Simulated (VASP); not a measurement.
Runs of VASP 6.6.1 on GaP. The structure is cubic, space group F-43m (No. 216). Conventional cell: a = 5.451 Å, b = 5.451 Å, c = 5.451 Å, α = 90.00°, β = 90.00°, γ = 90.00°. Ga (site symmetry -43m) has 4 P at 2.36 Å within 3.1 Å. P (site symmetry -43m) has 4 Ga at 2.36 Å within 3.1 Å. 

```csv
level,k mesh,cutoff (eV),grid for exact exchange (PRECFOCK),share of exact exchange,screening parameter,gap on the mesh (eV),pressure (GPa)
PBE,8 × 8 × 8,500,-,-,-,(a),2.4
PBE,6 × 6 × 6,500,-,-,-,1.65,2.4
PBE,16 × 16 × 16,500,-,-,-,1.60,2.4
PBE,10 × 10 × 10,500,-,-,-,1.60,2.4
PBE,12 × 12 × 12,500,-,-,-,1.59,2.4
HSE06,4 × 4 × 4,400,Normal,0.25,0.2079 1/Å,2.31,(b)
```

Alike in all rows: task single point; potentials or basis VASP PAW PBE potentials, release 64 (Ga_d, P); no spin polarisation; cell as given; smearing gaussian 0.01 eV.

Task: Estimate the missing entries.

Result: (a) 1.64; (b) 0.7.

Caveats: some runs use coarse meshes; the PAW data sets were made with another functional, which shifts forces and pressure a little (at least some runs).

A k mesh can miss the band edges, and the runs leave out spin-orbit coupling on Ga.

Wall times with 2 atoms in the input: PBE single point (5 runs), 8.5 to 58 s each; HSE06 single point, 9.6 min. They ran on one MPI rank of Intel Xeon (Emerald Rapids) or Intel Xeon 8481C. Launch command: `mpirun -np 1 vasp_std > vasp.out`. This isn't a like-for-like benchmark. The hosts were shared with other jobs.
